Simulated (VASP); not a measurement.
# Al2Au (Fm-3m) in VASP: relaxation of the atoms with r2SCAN

Aim: the relaxation of the atoms of Al2Au with r2SCAN.

Everything below comes from runs of VASP 6.6.1. Logs are shortened: lines on timing, memory, paths and dates and some standing lists are left out, and cuts for length are marked.

**1. The cell of the first run**

Symmetry: Fm-3m, No. 225, cubic system. Conventional cell: a = 6.129 Å, b = 6.129 Å, c = 6.129 Å, α = 90.00°, β = 90.00°, γ = 90.00°. Within 3.5 Å of Al (site symmetry -43m) lie 4 Au at 2.65 Å and 6 Al at 3.06 Å. Au (site symmetry m-3m) has 8 Al at 2.65 Å within 3.5 Å.

**2. Relaxation of the atoms, r2SCAN**

Input file POSCAR:

```
Al2Au
1.0
    0.0000000000      3.0642631400      3.0642631400
    3.0642631400      0.0000000000      3.0642631400
    3.0642631400      3.0642631400      0.0000000000
Al Au
2 1
Direct
    0.2500000000      0.2500000000      0.2500000000
    0.7500000000      0.7500000000      0.7500000000
    0.0000000000      0.0000000000      0.0000000000
```

Input file INCAR.step1:

```
SYSTEM = Al2Au
  PREC = Accurate
  ENCUT = 520
  ISMEAR = -1
  SIGMA = 0.1
  LREAL = .False.
  LASPH = .True.
  NELM = 60
  GGA = PE
  ALGO = Normal
  EDIFF = 1E-4
  LWAVE = .True.
  LCHARG = .False.
```

Input file INCAR.step2:

```
SYSTEM = Al2Au
  PREC = Accurate
  ENCUT = 520
  EDIFF = 1E-6
  ISMEAR = -1
  SIGMA = 0.1
  LREAL = .False.
  LASPH = .True.
  NELM = 60
  ALGO = Normal
  ISIF = 2
  LWAVE = .False.
  LCHARG = .False.
  METAGGA = R2SCAN
  LMIXTAU = .True.
  IBRION = 2
  NSW = 50
  EDIFFG = -0.01
  ISTART = 1
```

Input file KPOINTS:

```
regular mesh
0
Gamma
  10 10 10
  0 0 0
```

Potentials or basis: VASP PAW PBE potentials, release 64 (Al, Au).

Run with:

```bash
$ cat potpaw_PBE.64/Al/POTCAR potpaw_PBE.64/Au/POTCAR > POTCAR
$ cp INCAR.step1 INCAR
$ mpirun -np 1 vasp_std > vasp.out
$ cp INCAR.step2 INCAR
$ mpirun -np 1 vasp_std > vasp.out
```

OUTCAR:

```text
SYSTEM = Al2Au
   PREC = Accurate
   ENCUT = 520
   EDIFF = 1E-6
   ISMEAR = -1
   LREAL = .False.
   LASPH = .True.
   NELM = 60
   ISIF = 2
   METAGGA = R2SCAN
   IBRION = 2
   NSW = 50
   EDIFFG = -0.01
   ISTART = 1

 ion  position               nearest neighbor table
   1  0.250  0.250  0.250-   3 2.65   3 2.65   3 2.65   3 2.65   2 3.06   2 3.06   2 3.06   2 3.06
                             2 3.06   2 3.06
   2  0.750  0.750  0.750-   3 2.65   3 2.65   3 2.65   3 2.65   1 3.06   1 3.06   1 3.06   1 3.06
                             1 3.06   1 3.06
   3  0.000  0.000  0.000-   2 2.65   2 2.65   2 2.65   1 2.65   2 2.65   1 2.65   1 2.65   1 2.65

  LATTYP: Found a face centered cubic cell.
 ALAT       =     6.1285262800

  Lattice vectors:

 A1 = (   0.0000000000,   3.0642631400,   3.0642631400)
 A2 = (   3.0642631400,   0.0000000000,   3.0642631400)
 A3 = (   3.0642631400,   3.0642631400,   0.0000000000)

Analysis of symmetry for initial positions (statically):
=====================================================================
 Subroutine PRICEL returns:
 Original cell was already a primitive cell.

 Routine SETGRP: Setting up the symmetry group for a
 face centered cubic supercell.

 Subroutine GETGRP returns: Found 48 space group operations
 (whereof 48 operations were pure point group operations)
 out of a pool of 48 trial point group operations.

The static configuration has the point symmetry O_h .

Analysis of symmetry for dynamics (positions and initial velocities):
=====================================================================
 Subroutine PRICEL returns:
 Original cell was already a primitive cell.

 Routine SETGRP: Setting up the symmetry group for a
 face centered cubic supercell.

 Subroutine GETGRP returns: Found 48 space group operations
 (whereof 48 operations were pure point group operations)
 out of a pool of 48 trial point group operations.

The dynamic configuration has the point symmetry O_h .

 Subroutine INISYM returns: Found 48 space group operations
 (whereof 48 operations are pure point group operations),
 and found     1 'primitive' translations

----------------------------------------------------------------------------------------

                                     Primitive cell

  volume of cell :      57.5451

  direct lattice vectors                    reciprocal lattice vectors
     0.000000000  3.064263140  3.064263140    -0.163171365  0.163171365  0.163171365
     3.064263140  0.000000000  3.064263140     0.163171365 -0.163171365  0.163171365
     3.064263140  3.064263140  0.000000000     0.163171365  0.163171365 -0.163171365

  length of vectors
     4.333522491  4.333522491  4.333522491     0.282621095  0.282621095  0.282621095

  position of ions in fractional coordinates (direct lattice)
     0.250000000  0.250000000  0.250000000
     0.750000000  0.750000000  0.750000000
     0.000000000  0.000000000  0.000000000

  ion indices of the primitive-cell ions
   primitive index   ion index
                 1           1
                 2           2
                 3           3

----------------------------------------------------------------------------------------

 KPOINTS: regular mesh

Automatic generation of k-mesh.
 Grid dimensions read from file:
 generate k-points for:   10   10   10

 Generating k-lattice:

  Cartesian coordinates                     Fractional coordinates (reciprocal lattice)
    -0.016317137  0.016317137  0.016317137     0.100000000  0.000000000  0.000000000
     0.016317137 -0.016317137  0.016317137     0.000000000  0.100000000  0.000000000
     0.016317137  0.016317137 -0.016317137     0.000000000  0.000000000  0.100000000

  Length of vectors
     0.028262109  0.028262109  0.028262109

  Shift w.r.t. Gamma in fractional coordinates (k-lattice)
     0.000000000  0.000000000  0.000000000

 Subroutine IBZKPT returns following result:
 ===========================================

 Found     47 irreducible k-points:

 Following reciprocal coordinates:
            Coordinates               Weight
  0.000000  0.000000  0.000000      1.000000
  0.100000  0.000000  0.000000      8.000000
  0.200000  0.000000  0.000000      8.000000
  0.300000  0.000000  0.000000      8.000000
  0.400000  0.000000  0.000000      8.000000
  0.500000  0.000000  0.000000      4.000000
[... 16 lines left out ...]
  0.300000  0.300000  0.000000      6.000000
  0.400000  0.300000  0.000000     24.000000
 [... further k-points ...]
   k-points           NKPTS =     47   k-points in BZ     NKDIM =     47   number of bands    NBANDS=     12
   number of dos      NEDOS =    301   number of ions     NIONS =      3
   total plane-waves  NPLWV =  32768
   dimension x,y,z NGX =    32 NGY =   32 NGZ =   32
   dimension x,y,z NGXF=    64 NGYF=   64 NGZF=   64
   ions per type =               2   1
   NGX,Y,Z   is equivalent  to a cutoff of  12.28, 12.28, 12.28 a.u.
   NGXF,Y,Z  is equivalent  to a cutoff of  24.55, 24.55, 24.55 a.u.
 SYSTEM =  Al2Au
   PREC   = accura    normal or accurate (medium, high low for compatibility)
   ISTART =      1    job   : 0-new  1-cont  2-samecut
   ICHARG =      0    charge: 1-file 2-atom 10-const
   ISPIN  =      1    spin polarized calculation?
   LNONCOLLINEAR =      F non collinear calculations
   LSORBIT =      F    spin-orbit coupling
   LASPH  =      T    aspherical Exc in radial PAW
   ENCUT  =  520.0 eV  38.22 Ry    6.18 a.u.   8.06  8.06  8.06*2*pi/ulx,y,z
   NELM   =     60;   NELMIN=  2; NELMDL=  0     # of ELM steps
   EDIFF  = 0.1E-05   stopping-criterion for ELM
   LREAL  =      F    real-space projection
   EDIFFG = -.1E-01   stopping-criterion for IOM
   NSW    =     50    number of steps for IOM
   IBRION =      2    ionic relax: 0-MD 1-quasi-New 2-CG
   NFREE  =      1    steps in history (QN), initial steepest desc. (CG)
   ISIF   =      2    stress and relaxation
   ISYM   =      2    0-nonsym 1-usesym 2-fastsym
   POTIM  = 0.5000    time-step for ionic-motion
   TEBEG  =    0.0;   TEEND  =   0.0 temperature during run
   PSTRESS=    0.0 pullay stress
   NELECT =      17.0000    total number of electrons
   NUPDOWN=      -1.0000    fix difference up-down
   EMIN   =  10.00;   EMAX   =-10.00  energy-range for DOS
   EFERMI =   0.00;   METHOD = LEGACY
   ISMEAR =    -1;   SIGMA  =   0.10  broadening in eV -4-tet -1-fermi 0-gaus
   EFERMI_NEDOS =   21; number of points for ismear=-14 and -15
   IALGO  =     38    algorithm
   IMIX   =      4    mixing-type and parameters
     AMIX     =   0.40;   BMIX     =  1.00
     AMIX_MAG =   1.60;   BMIX_MAG =  1.00
  volume/ion in A,a.u.               =      19.18       129.44
  Fermi-wavevector in a.u.,A,eV,Ry     =   1.090323  2.060411 16.174657  1.188804
  Thomas-Fermi vector in A             =   2.226545
   LORBIT       =      0    0 simple, 1 ext, 2 COOP (PROOUT), +10 PAW based schemes
   METAGGA = R2SCAN    functional components
   LHFCALC =     F    Hartree Fock is set to
   AEXX    =    0.0000 exact exchange contribution
   IVDW    =     0    specifies the selected vdW correction
   LEPSILON=     F    determine dielectric tensor
   LRPA    =     F    only Hartree local field effects (RPA)
 conjugate gradient relaxation of ions
 non-spin polarized calculation
  energy-cutoff  :      520.00
  volume of cell :       57.55
 maximum number of plane-waves:      1572
   NGX = 17   NGY = 17   NGZ = 17

 number of electron      16.9999999 magnetization

 Free energy of the ion-electron system (eV)
  ---------------------------------------------------
  ext. energy  EPLUGINS =         0.00000000
  ---------------------------------------------------
  free energy    TOTEN  =       -65.48650415 eV

  energy without entropy =      -65.45884188  energy(sigma->0) =      -65.47267302

 E-fermi :   6.9901     XC(G=0): -10.9792

 val. band max:        6.9355306286   @ k =  -0.2000   0.1000   0.0000
 cond. band min:       7.0361345938   @ k =   0.5000   0.1000   0.0000
 fundamental gap:      0.1006039651
 Fermi energy:         6.9900614443

 k-point     1 :       0.0000    0.0000    0.0000
  band No.  band energies     occupation
      1      -3.6331      2.00000
      2       0.4106      2.00000
      3       0.4106      2.00000
      4       0.4106      2.00000
      5       1.3444      2.00000
      6       1.3444      2.00000
      7       9.4075      0.00000
      8      10.0274      0.00000
      9      10.0274      0.00000
     10      10.0274      0.00000
     11      10.8858      0.00000
     12      10.8858      0.00000

 k-point     2 :       0.1000    0.0000    0.0000
  band No.  band energies     occupation
      1      -3.5012      2.00000
      2       0.3685      2.00000
      3       0.4432      2.00000
      4       0.4432      2.00000
      5       1.3383      2.00000
      6       1.3383      2.00000
      7       8.1192      0.00002
      8       9.4752      0.00000
      9       9.4752      0.00000
     10       9.5926      0.00000
     11      11.4546      0.00000
     12      11.4546      0.00000

 k-point     3 :       0.2000    0.0000    0.0000
  band No.  band energies     occupation
      1      -3.1161      2.00000
      2       0.2707      2.00000
      3       0.5230      2.00000
      4       0.5230      2.00000
      5       1.3351      2.00000
      6       1.3351      2.00000
      7       5.9739      1.99992
      8       8.7095      0.00000
      9       8.7095      0.00000
     10       9.7904      0.00000
     11      11.6384      0.00000
     12      11.6384      0.00000

 k-point     4 :       0.3000    0.0000    0.0000
  band No.  band energies     occupation
      1      -2.5231      2.00000
      2       0.1944      2.00000
      3       0.6023      2.00000
      4       0.6023      2.00000
      5       1.3663      2.00000
      6       1.3663      2.00000
      7       4.0211      2.00000
      8       8.0283      0.00006
      9       8.0283      0.00006
     10      10.0388      0.00000
     11      11.2456      0.00000
     12      11.2456      0.00000

 k-point     5 :       0.4000    0.0000    0.0000
  band No.  band energies     occupation
      1      -1.8725      2.00000
      2       0.2748      2.00000
      3       0.6438      2.00000
      4       0.6438      2.00000
      5       1.4298      2.00000
      6       1.4298      2.00000
      7       2.3928      2.00000
      8       7.5442      0.00781
      9       7.5442      0.00781
     10      10.2991      0.00000
     11      10.9784      0.00000
     12      11.0056      0.00000
[... 228 lines left out ...]
      1      -1.6380      2.00000
      2       0.0695      2.00000
      3       0.7036      2.00000
      4       0.8014      2.00000
      5       1.2731      2.00000
      6       1.4613      2.00000
      7       3.2124      2.00000
      8       4.8520      2.00000
      9       7.3804      0.03955
     10       9.8537      0.00000
     11      11.6275      0.00000
     12      12.0260      0.00000

 k-point    22 :      -0.2000    0.2000    0.0000
  band No.  band energies     occupation
      1      -2.2999      2.00000
      2       0.1010      2.00000
      3       0.6527      2.00000
      4       0.6992      2.00000
      5       1.2352      2.00000
      6       1.4641      2.00000
      7       4.6028      2.00000
      8       5.3044      2.00000
      9       8.2298      0.00001
     10      10.3868      0.00000
     11      11.4016      0.00000
     12      11.4677      0.00000

 k-point    23 :       0.3000    0.3000    0.0000
  band No.  band energies     occupation
      1      -2.0781      2.00000
      2      -0.0530      2.00000
      3       0.8506      2.00000
      4       0.8506      2.00000
      5       1.0138      2.00000
      6       1.5313      2.00000
      7       4.9107      2.00000
      8       6.0421      1.99985
      9       6.0421      1.99985
     10       8.3806      0.00000
     11       9.8304      0.00000
     12      14.6830      0.00000

 k-point    24 :       0.4000    0.3000    0.0000
  band No.  band energies     occupation
      1      -1.4847      2.00000
      2      -0.1309      2.00000
      3       0.8057      2.00000
      4       0.9583      2.00000
      5       1.1496      2.00000
      6       1.5612      2.00000
      7       3.6814      2.00000
      8       5.3198      2.00000
      9       5.6637      2.00000
     10       8.6297      0.00000
     11       9.9609      0.00000
     12      14.0455      0.00000

 [... further k-points ...]
[... 5 lines left out ...]
  --------------------------------------------------------------------------------------
  -------------------------------------------------------------------------------------
  Total       -2.2482315     -2.2482315     -2.2482315      0.0000000     -0.0000000      0.0000000
  in kB      -62.5955464    -62.5955464    -62.5955464      0.0000000     -0.0000000      0.0000000
  external PRESSURE =     -62.5955464 kB  Pullay stress =       0.0000000 kB

 VOLUME and BASIS-vectors are now :
 -----------------------------------------------------------------------------
  energy-cutoff  :      520.00
  volume of cell :       57.55
      direct lattice vectors                 reciprocal lattice vectors
     0.000000000  3.064263140  3.064263140    -0.163171365  0.163171365  0.163171365
     3.064263140  0.000000000  3.064263140     0.163171365 -0.163171365  0.163171365
     3.064263140  3.064263140  0.000000000     0.163171365  0.163171365 -0.163171365

 POSITION                                       TOTAL-FORCE (eV/Angst)
 -----------------------------------------------------------------------------------
      1.53213      1.53213      1.53213         0.000000      0.000000      0.000000
      4.59639      4.59639      4.59639        -0.000000     -0.000000     -0.000000
      0.00000      0.00000      0.00000         0.000000     -0.000000      0.000000
 -----------------------------------------------------------------------------------
    total drift:                                0.000000     -0.000000      0.000000

  FREE ENERGIE OF THE ION-ELECTRON SYSTEM (eV)
  ---------------------------------------------------
  free  energy   TOTEN  =       -65.4865041514 eV

  energy  without entropy=      -65.4588418811  energy(sigma->0) =      -65.47267302

 reached required accuracy - stopping structural energy minimisation
```

Wall time 1.8 min (1 thread of Intel Xeon (Emerald Rapids), shared host); peak memory 0.2 GiB.

Results:

| Quantity | Value |
| --- | --- |
| Free energy | -65.4865 eV |
| Pressure after relaxing | -6.3 GPa |
| Band gap on the k mesh | zero (an odd number of electrons rules out a gap without spin polarisation) |

Final structure:
```
Al Au
1.0
     0.00000    3.06426    3.06426
     3.06426    0.00000    3.06426
     3.06426    3.06426    0.00000
Al Au
2 1
Direct
  0.25000 0.25000 0.25000
  0.75000 0.75000 0.75000
  0.00000 0.00000 0.00000
```

Caveat: the relaxation stopped at its first step, so nothing moved; the PAW data sets were made with another functional, which shifts forces and pressure a little; spin-orbit coupling is left out, which moves the levels of the heavy elements.

The gap in the log of VASP goes by the Fermi energy; the results here count the filled bands.